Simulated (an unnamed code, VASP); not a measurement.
## One calculation of CuO, two programs

```xyz
4
Lattice="2.3447 -1.7134 0.0000 2.3447 1.7134 0.0000 -0.8606 0.0000 5.0594" Properties=species:S:1:pos:R:3 pbc="T T T"
Cu    1.1723    0.8457    0.0000
Cu    0.7421   -0.8457    2.5297
O     2.0724   -0.2841    1.2836
O     1.6421    0.2841    3.8133
```

Alike in both runs: task single point; functional PBEsol; k mesh 8 × 8 × 4; occupations gaussian, width 0.4 eV; no spin polarisation.

|  | VASP | unnamed code |
| --- | --- | --- |
| version | VASP 6.6.1 | unnamed code |
| potentials or method | VASP PAW PBE potentials, release 64 (Cu, O) | scalar-relativistic, plane waves, PAW |
| plane-wave cutoff (eV) | 520 | 420 |
| valence electrons in the cell | 34 | 50 |

The unnamed code gave:

| Quantity | Value |
| --- | --- |
| gap on the k mesh at the Fermi level (eV) | none |
| pressure (GPa) | -2.5 |
| traceless stress, the component that is largest in VASP (GPa) | 2.19 |
| rms of the force components (eV/Å) | 0.428 |

Which values does VASP return?

gap on the k mesh at the Fermi level (eV): none; pressure (GPa): -1.8; traceless stress, the component that is largest in VASP (GPa): 1.81; rms of the force components (eV/Å): 0.436.

VASP's potentials were made for PBE, not for PBEsol. Atom by atom the forces differ by 0.021 eV/Å (rms over components). A gap of «none» marks a metal or a gap that the smearing closes. The functional is the same, so the differences come from potentials, cutoffs and numerics. VASP's potentials hold 34 valence electrons a cell and the unnamed code's 50, so a difference there can come from the potentials and not from the codes.

Run times:

|  | VASP | unnamed code |
| --- | --- | --- |
| wall time | not given | 8 s |
| run on | 1 core | 1 thread |
| processor | Intel Xeon 8259CL | Intel Xeon at 2.7 GHz |
| launch command | `mpirun -np 1 vasp_std > vasp.out` | `dft run input.yaml --threads 1 --pin off --max-ram 2560MiB --backend cpu --events-out ev --progress --plain --runs-dir out` |

Each time is that of a single run on a host shared with other jobs, which can slow it. A time includes anything else that the run computed. The unnamed code was a development build.
